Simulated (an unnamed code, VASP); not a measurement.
## AsP in VASP and in the unnamed code

The input INCAR:

```
SYSTEM = AsP
  PREC = Accurate
  ENCUT = 400
  EDIFF = 1E-6
  ISMEAR = 0
  SIGMA = 0.02
  LREAL = .False.
  LASPH = .True.
  NELM = 120
  ALGO = Normal
  ISIF = 2
  LWAVE = .False.
  LCHARG = .False.
  LDIPOL = .True.
  IDIPOL = 3
  DIPOL = 0.5 0.5 0.500
  GGA = PE
  IVDW = 12
  NBANDS = 12
  GGA_COMPAT = .False.
  NELMDL = -8
```

The input KPOINTS:

```
regular mesh
0
Gamma
  9 9 1
  0 0 0
```

POSCAR

```
AsP
1.0
    3.2570000000      0.0000000000      0.0000000000
   -1.6285000000      2.8206447401      0.0000000000
    0.0000000000      0.0000000000     28.0000000000
P As
1 1
Direct
    0.3333333333      0.6666666667      0.5202678571
    0.6666666667      0.3333333333      0.4797321429
```

Input for the unnamed code:

```yaml
crystal:
  lattice:
    - [3.257, 0.0, 0.0]
    - [-1.6285, 2.8206447401, 0.0]
    - [0.0, 0.0, 28.0]
  atoms:
    - { symbol: P, position: [0.3333333333, 0.6666666667, 0.5202678571] }
    - { symbol: As, position: [0.6666666667, 0.3333333333, 0.4797321429] }
  periodic: [true, true, false]
basis:
  ecutwfc: 420
kpoints:
  mp_grid: { grid: [9, 9, 1] }
hamiltonian:
  xc: pbe
  dispersion: d3bj
scf:
  occupations: { method: gaussian, width: 0.02 }
output:
  forces: true
  stress: true
  eigenvalues: true
```

Alike in both runs: task single point; functional PBE; dispersion D3(BJ); k mesh 9 × 9 × 1; occupations gaussian, width 0.02 eV; no spin polarisation.

|  | VASP | unnamed code |
| --- | --- | --- |
| version | VASP 6.6.1 | unnamed code |
| potentials or method | VASP PAW PBE potentials, release 64 (P, As), cutoff 400 eV | scalar-relativistic, plane waves, PAW |
| valence electrons in the cell | 10 | 20 |

```csv
,VASP,unnamed code,unnamed code less VASP
gap on the k mesh at the Fermi level (eV),1.53,1.54,+0.009
least direct gap on the mesh (eV),1.91,1.91,+0.005
rms of the force components (eV/Å),2.504,2.446,-0.0579
```

Atom by atom the forces differ by 0.058 eV/Å (rms over components). VASP's potentials hold 10 valence electrons a cell and the unnamed code's 20, so a difference there can come from the potentials and not from the codes.

Run times:

|  | VASP | unnamed code |
| --- | --- | --- |
| wall time | not given | 3.6 s |
| run on | 1 core | 1 thread |
| processor | Intel Xeon 8259CL | Intel Xeon Platinum 8559C (Emerald Rapids) |
| launch command | `mpirun -np 1 vasp_std > vasp.out` | `dft run input.yaml --threads 1 --pin off --max-ram 3072MiB --backend cpu --events-out ev --progress --plain --runs-dir out` |

Each run was timed once on a shared host, so it is rough. A run may also have computed things that aren't shown. The unnamed code was a development build. These times show the scale of the cost.
